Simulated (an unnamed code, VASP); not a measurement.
# Two plane-wave programs on Cu

Contents of INCAR:

```
SYSTEM = Cu
ALGO     = Fast           ! electronic algorithm
EDIFF    = 1E-7           ! SCF threshold, eV
ENCUT    = 520            ! plane-wave cutoff, eV
GGA      = PS             ! functional
ISIF     = 2              ! what is computed and relaxed
ISMEAR   = 0              ! smearing method
LASPH    = .TRUE.         ! aspherical terms in the spheres
LCHARG   = .FALSE.        ! write CHGCAR
LREAL    = .FALSE.        ! projectors in reciprocal space
LWAVE    = .FALSE.        ! write WAVECAR
NBANDS   = 18             ! bands
NELM     = 100            ! most SCF steps
PREC     = Accurate       ! precision mode
SIGMA    = 0.15           ! smearing width, eV
```

Contents of KPOINTS:

```
k-points
0
G
  24 24 12
  0 0 0
```

The input POSCAR:

```
Cu
1.0
    2.5879997678      0.0000000000      0.0000000000
   -1.2939998839      2.2412735439      0.0000000000
    0.0000000000      0.0000000000      4.0600540358
Cu
2
Direct
    0.3333333333      0.6666666667      0.2500000000
    0.6666666667      0.3333333333      0.7500000000
```

Input for the unnamed code:

```yaml
crystal:
  lattice:
    - [2.5879997678, 0.0, 0.0]
    - [-1.2939998839, 2.2412735439, 0.0]
    - [0.0, 0.0, 4.0600540358]
  atoms:
    - { symbol: Cu, position: [0.3333333333, 0.6666666667, 0.25] }
    - { symbol: Cu, position: [0.6666666667, 0.3333333333, 0.75] }
basis:
  ecutwfc: 520.0
kpoints:
  mp_grid: { grid: [24, 24, 12] }
hamiltonian:
  xc: pbesol
  pseudopotentials: { kind: paw }
scf:
  occupations: { method: gaussian, width: 0.15 }
output:
  forces: true
  stress: true
  eigenvalues: true
```

Alike in both runs: task single point; functional PBEsol; k mesh 24 × 24 × 12; occupations gaussian, width 0.15 eV; no spin polarisation.

```csv
,VASP,unnamed code
version,VASP 6.6.1,unnamed code
potentials or method,"VASP PAW PBE potentials, release 64 (Cu)","scalar-relativistic, plane waves, PAW"
plane-wave cutoff (eV),520,520
valence electrons in the cell,22,38
```

VASP gave:

* gap on the k mesh at the Fermi level (eV): none
* pressure (GPa): -4.9
* traceless stress, the component that is largest in VASP (GPa): 4.87

Task: What did the unnamed code give for the same quantities?

Result: gap on the k mesh at the Fermi level (eV): none; pressure (GPa): -5.7; traceless stress, the component that is largest in VASP (GPa): 4.89.

VASP's potentials were made for PBE, not for PBEsol. A gap of «none» marks a metal or a gap that the smearing closes. VASP's potentials hold 22 valence electrons a cell and the unnamed code's 38, so a difference there can come from the potentials and not from the codes.

Time and hardware:

- unnamed code: 23 s of wall time on 1 thread of an Arm Neoverse N1, started by `dft run input.yaml --threads 1 --pin off --max-ram 2048MiB --backend cpu --events-out ev --progress --plain --runs-dir out`.

Each run was timed once on a host shared with other jobs, which can slow it. A run may also have computed things that aren't shown. The unnamed code was a development build. These times show the scale of the cost.
